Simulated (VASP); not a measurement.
# SnTe2 (P1) in VASP: further runs

Runs on SnTe2. Level: PBE. Tasks: single point.

Program: VASP 6.6.1. These are calculated values, not measurements. Logs are shortened: lines on timing, memory, paths and dates and some standing lists are left out, and cuts for length are marked.

### 1 The cell of the first run

The typed cell holds 3 atoms: a = 6.741 Å, b = 6.741 Å, c = 6.741 Å, α = 36.11°, β = 36.11°, γ = 36.11°.

### 2 Single point, PBE

Contents of INCAR:

```
SYSTEM = SnTe2
PREC     = Accurate       ! precision mode
ENCUT    = 520            ! plane-wave cutoff, eV
EDIFF    = 1E-7           ! SCF threshold, eV
ISMEAR   = -1             ! smearing method
SIGMA    = 0.086          ! smearing width, eV
LREAL    = .False.        ! projectors in reciprocal space
LASPH    = .True.         ! aspherical terms in the spheres
NELM     = 100            ! most SCF steps
ALGO     = Normal         ! electronic algorithm
ISIF     = 2              ! what is computed and relaxed
LWAVE    = .False.        ! write WAVECAR
LCHARG   = .False.        ! write CHGCAR
GGA      = PE             ! functional
NBANDS   = 20             ! bands
```

Contents of KPOINTS:

```
regular mesh
0
Gamma
  4 4 4
  0 0 0
```

Contents of POSCAR:

```
SnTe2
1.0
    2.0894010000      1.2063160000      6.2942490000
   -2.0894010000      1.2063160000      6.2942490000
    0.0000000000     -2.4126320000      6.2942490000
Sn Te
1 2
Direct
    0.0006757008     -0.0032761495      0.0003912893
    0.2525919324      0.2335505900      0.2362446917
    0.7460237143      0.7647324255      0.7661235960
```

Potentials or basis: VASP PAW PBE potentials, release 64 (Sn_d, Te).

Launch:

```console
$ cat potpaw_PBE.64/Sn_d/POTCAR potpaw_PBE.64/Te/POTCAR > POTCAR
$ mpirun -np 1 vasp_std > vasp.out
```

OUTCAR:

```text
SYSTEM = SnTe2
   PREC = Accurate
   ENCUT = 520
   EDIFF = 1E-7
   ISMEAR = -1
   LREAL = .False.
   LASPH = .True.
   NELM = 100
   ISIF = 2
   GGA = PE

 ion  position               nearest neighbor table
   1  0.001  0.997  0.000-   2 2.94   3 2.94   2 2.98   2 2.99   3 3.00   3 3.01
   2  0.253  0.234  0.236-   1 2.94   1 2.98   1 2.99   3 3.64
   3  0.746  0.765  0.766-   1 2.94   1 3.00   1 3.01   2 3.64

  LATTYP: Found a trigonal (rhomboedric) cell.
 ALAT       =     6.7407985658
 COS(alpha) =     0.8078453523

  Lattice vectors:

 A1 = (   2.0894010000,   1.2063160000,   6.2942490000)
 A2 = (  -2.0894010000,   1.2063160000,   6.2942490000)
 A3 = (   0.0000000000,  -2.4126320000,   6.2942490000)

Analysis of symmetry for initial positions (statically):
=====================================================================
 Subroutine PRICEL returns:
 Original cell was already a primitive cell.

 Routine SETGRP: Setting up the symmetry group for a
 trigonal (rhombohedral) supercell.

 Subroutine GETGRP returns: Found  1 space group operations
 (whereof  1 operations were pure point group operations)
 out of a pool of 12 trial point group operations.

The static configuration has the point symmetry C_1 .

Analysis of symmetry for dynamics (positions and initial velocities):
=====================================================================
 Subroutine PRICEL returns:
 Original cell was already a primitive cell.

 Routine SETGRP: Setting up the symmetry group for a
 trigonal (rhombohedral) supercell.

 Subroutine GETGRP returns: Found  1 space group operations
 (whereof  1 operations were pure point group operations)
 out of a pool of 12 trial point group operations.

The dynamic configuration has the point symmetry C_1 .

 Subroutine INISYM returns: Found  1 space group operations
 (whereof  1 operations are pure point group operations),
 and found     1 'primitive' translations

----------------------------------------------------------------------------------------

                                     Primitive cell

  volume of cell :      95.1871

[... 81 lines left out ...]
   PREC   = accura    normal or accurate (medium, high low for compatibility)
   ISTART =      0    job   : 0-new  1-cont  2-samecut
   ICHARG =      2    charge: 1-file 2-atom 10-const
   ISPIN  =      1    spin polarized calculation?
   LNONCOLLINEAR =      F non collinear calculations
   LSORBIT =      F    spin-orbit coupling
   LASPH  =      T    aspherical Exc in radial PAW
   ENCUT  =  520.0 eV  38.22 Ry    6.18 a.u.  12.53 12.53 12.53*2*pi/ulx,y,z
   NELM   =    100;   NELMIN=  2; NELMDL= -5     # of ELM steps
   EDIFF  = 0.1E-06   stopping-criterion for ELM
   LREAL  =      F    real-space projection
   EDIFFG = 0.1E-05   stopping-criterion for IOM
   NSW    =      0    number of steps for IOM
   IBRION =     -1    ionic relax: 0-MD 1-quasi-New 2-CG
   NFREE  =      0    steps in history (QN), initial steepest desc. (CG)
   ISIF   =      2    stress and relaxation
   ISYM   =      2    0-nonsym 1-usesym 2-fastsym
   POTIM  = 0.5000    time-step for ionic-motion
   TEBEG  =    0.0;   TEEND  =   0.0 temperature during run
   PSTRESS=    0.0 pullay stress
   NELECT =      26.0000    total number of electrons
   NUPDOWN=      -1.0000    fix difference up-down
   EMIN   =  10.00;   EMAX   =-10.00  energy-range for DOS
   EFERMI =   0.00;   METHOD = LEGACY
   ISMEAR =    -1;   SIGMA  =   0.09  broadening in eV -4-tet -1-fermi 0-gaus
   EFERMI_NEDOS =   21; number of points for ismear=-14 and -15
   IALGO  =     38    algorithm
   IMIX   =      4    mixing-type and parameters
     AMIX     =   0.40;   BMIX     =  1.00
     AMIX_MAG =   1.60;   BMIX_MAG =  1.00
  volume/ion in A,a.u.               =      31.73       214.12
  Fermi-wavevector in a.u.,A,eV,Ry     =   1.062201  2.007268 15.351051  1.128270
  Thomas-Fermi vector in A             =   2.197643
   LORBIT       =      0    0 simple, 1 ext, 2 COOP (PROOUT), +10 PAW based schemes
   GGA     = PE    functional components
   LHFCALC =     F    Hartree Fock is set to
   AEXX    =    0.0000 exact exchange contribution
   IVDW    =     0    specifies the selected vdW correction
   LEPSILON=     F    determine dielectric tensor
   LRPA    =     F    only Hartree local field effects (RPA)
 non-spin polarized calculation
  energy-cutoff  :      520.00
  volume of cell :       95.19
 maximum number of plane-waves:      2585
   NGX = 25   NGY = 25   NGZ = 25

 number of electron      26.0000001 magnetization

 Free energy of the ion-electron system (eV)
  ---------------------------------------------------
  ext. energy  EPLUGINS =         0.00000000
  ---------------------------------------------------
  free energy    TOTEN  =       -10.30281283 eV

  energy without entropy =      -10.24913152  energy(sigma->0) =      -10.27597217

 E-fermi :   6.0938     XC(G=0):  -9.3729

 val. band max:        6.0633162222   @ k =   0.0000   0.0000   0.0000
 cond. band min:       6.1454778364   @ k =   0.5000   0.0000   0.5000
 fundamental gap:      0.0821616141
 Fermi energy:         6.0938025239

 k-point     1 :       0.0000    0.0000    0.0000
  band No.  band energies     occupation
      1     -15.4223      2.00000
      2     -15.4210      2.00000
      3     -15.4048      2.00000
      4     -15.3970      2.00000
      5     -15.3951      2.00000
      6      -6.4267      2.00000
[... 541 lines left out ...]
     19      12.5220      0.00000
     20      13.4634      0.00000

 [... further k-points ...]

------------------------ aborting loop because EDIFF is reached ----------------------------------------

  FORCE on cell =-STRESS in cart. coord.  units (eV):
  Direction    XX          YY          ZZ          XY          YZ          ZX
  --------------------------------------------------------------------------------------
  -------------------------------------------------------------------------------------
  Total        1.6437423      1.4836411      0.5809092      0.1466604      0.1659218      0.3047183
  in kB       27.6672667     24.9724631      9.7777919      2.4685698      2.7927759      5.1289810
  external PRESSURE =      20.8058406 kB  Pullay stress =       0.0000000 kB

 VOLUME and BASIS-vectors are now :
 -----------------------------------------------------------------------------
  energy-cutoff  :      520.00
  volume of cell :       95.19
      direct lattice vectors                 reciprocal lattice vectors
     2.089401000  1.206316000  6.294249000     0.239303035  0.138161698  0.052958396
    -2.089401000  1.206316000  6.294249000    -0.239303035  0.138161698  0.052958396
     0.000000000 -2.412632000  6.294249000     0.000000000 -0.276323396  0.052958396

 POSITION                                       TOTAL-FORCE (eV/Angst)
 -----------------------------------------------------------------------------------
     -2.08114      1.20224      6.28034        -0.024732     -0.002036      0.095901
      0.03978      0.01647      4.54688        -0.089673     -0.054780     -0.255423
     -0.03909     -0.02593     14.33125         0.114405      0.056816      0.159522
 -----------------------------------------------------------------------------------
    total drift:                               -0.000035      0.000026      0.000480

  FREE ENERGIE OF THE ION-ELECTRON SYSTEM (eV)
  ---------------------------------------------------
  free  energy   TOTEN  =       -10.3028128250 eV

  energy  without entropy=      -10.2491315161  energy(sigma->0) =      -10.27597217
```

stdout:

```text
POSCAR found type information on POSCAR SnTe
 POSCAR found :  2 types and       3 ions
 scaLAPACK will be used
 LDA part: xc-table for (Slater+PW92), standard interpolation
 POSCAR, INCAR and KPOINTS ok, starting setup
 FFT: planning ... GRIDC
 FFT: planning ... GRID_SOFT
 FFT: planning ... GRID
 WAVECAR not read
 entering main loop
```

It took 78 s on 1 thread of Intel Xeon Platinum 8488C (Sapphire Rapids), shared host; peak memory 0.37 GiB.

What came out:

| Item | Value |
| --- | --- |
| Free energy | -10.3028 eV |
| Pressure | 2.1 GPa |
| Largest force | 0.276 eV/Å |
| Band gap on the k mesh | zero (bands 13 and 14 overlap by 0.44 eV) |

Forces in eV/Å, atoms in the order of the input:
```
Sn  -0.025 -0.002  0.096
Te  -0.090 -0.055 -0.255
Te   0.114  0.057  0.160
```

Caveat: the k points lie up to 0.44 Å⁻¹ apart; the atoms stand as in a frame of molecular dynamics; semilocal functionals underestimate gaps, so a narrow gap can read as zero; spin-orbit coupling is left out, which moves the levels of the heavy elements.

### 3 Single point, PBE

This run uses another cell than the first one, of 31.93 Å³/atom.

Contents of INCAR:

```
SYSTEM = SnTe2
ALGO     = Normal         ! electronic algorithm
EDIFF    = 1E-6           ! SCF threshold, eV
ENCUT    = 520            ! plane-wave cutoff, eV
GGA      = PE             ! functional
ISIF     = 2              ! what is computed and relaxed
ISMEAR   = -1             ! smearing method
LASPH    = .True.         ! aspherical terms in the spheres
LCHARG   = .False.        ! write CHGCAR
LREAL    = .False.        ! projectors in reciprocal space
LWAVE    = .False.        ! write WAVECAR
NBANDS   = 20             ! bands
NELM     = 100            ! most SCF steps
PREC     = Accurate       ! precision mode
SIGMA    = 0.086          ! smearing width, eV
```

Contents of KPOINTS:

```
k-points
0
Gamma
  4 4 4
  0 0 0
```

Contents of POSCAR:

```
SnTe2
1.0
    2.0937810000      1.2088450000      6.3074450000
   -2.0937810000      1.2088450000      6.3074450000
    0.0000000000     -2.4176900000      6.3074450000
Sn Te
1 2
Direct
    0.0012628011     -0.0043901301     -0.0009304154
    0.2640049275      0.2243909468      0.2324048620
    0.7365022007      0.7661137026      0.7720273160
```

Potentials or basis: VASP PAW PBE potentials, release 64 (Sn_d, Te).

Launch:

```console
$ cat potpaw_PBE.64/Sn_d/POTCAR potpaw_PBE.64/Te/POTCAR > POTCAR
$ mpirun -np 1 vasp_std > vasp.out
```

Run time: 71 s. Hardware: 1 thread of Intel Xeon Platinum 8488C (Sapphire Rapids), shared host; peak memory 0.37 GiB.

It converged, with:

| Item | Value |
| --- | --- |
| Free energy | -10.2967 eV |
| Pressure | 1.9 GPa |
| Largest force | 0.329 eV/Å |
| Band gap on the k mesh | zero (bands 13 and 14 overlap by 0.41 eV) |

Forces in eV/Å, atoms in the order of the input:
```
Sn   0.000 -0.023  0.089
Te  -0.196 -0.096 -0.246
Te   0.197  0.119  0.157
```

Stress tensor (GPa, compression positive):
```
2.64 0.45 0.97
0.45 2.15 0.53
0.97 0.53 0.79
```

Levels at points of the mesh, in eV from the Fermi level:
| k point | band 11 | band 12 | band 13 | band 14 | band 15 | band 16 |
| --- | --- | --- | --- | --- | --- | --- |
| (0.00, 0.00, 0.00) | -0.60 | -0.47 | -0.07 | -0.05 | 2.44 | 2.64 |
| (0.50, 0.00, 0.00) | -2.21 | -2.12 | -1.17 | 0.49 | 2.46 | 4.78 |
| (0.00, 0.50, 0.00) | -2.35 | -2.26 | -1.25 | 0.36 | 2.35 | 4.82 |
| (0.00, 0.00, 0.50) | -2.34 | -2.26 | -1.24 | 0.37 | 2.35 | 4.82 |
| (0.50, 0.50, 0.00) | -2.08 | -1.21 | -0.25 | 0.06 | 2.61 | 3.47 |
| (0.50, 0.00, 0.50) | -2.08 | -1.21 | -0.25 | 0.06 | 2.61 | 3.45 |
| (0.00, 0.50, 0.50) | -2.09 | -1.33 | -0.19 | 0.15 | 2.97 | 3.38 |
| (0.50, 0.50, 0.50) | -0.84 | -0.25 | -0.15 | 1.84 | 2.27 | 2.81 |

Caveat: the k points lie up to 0.44 Å⁻¹ apart; the atoms stand as in a frame of molecular dynamics; semilocal functionals underestimate gaps, so a narrow gap can read as zero; spin-orbit coupling is left out, which moves the levels of the heavy elements.

(Part 1 of 2 ends here.)
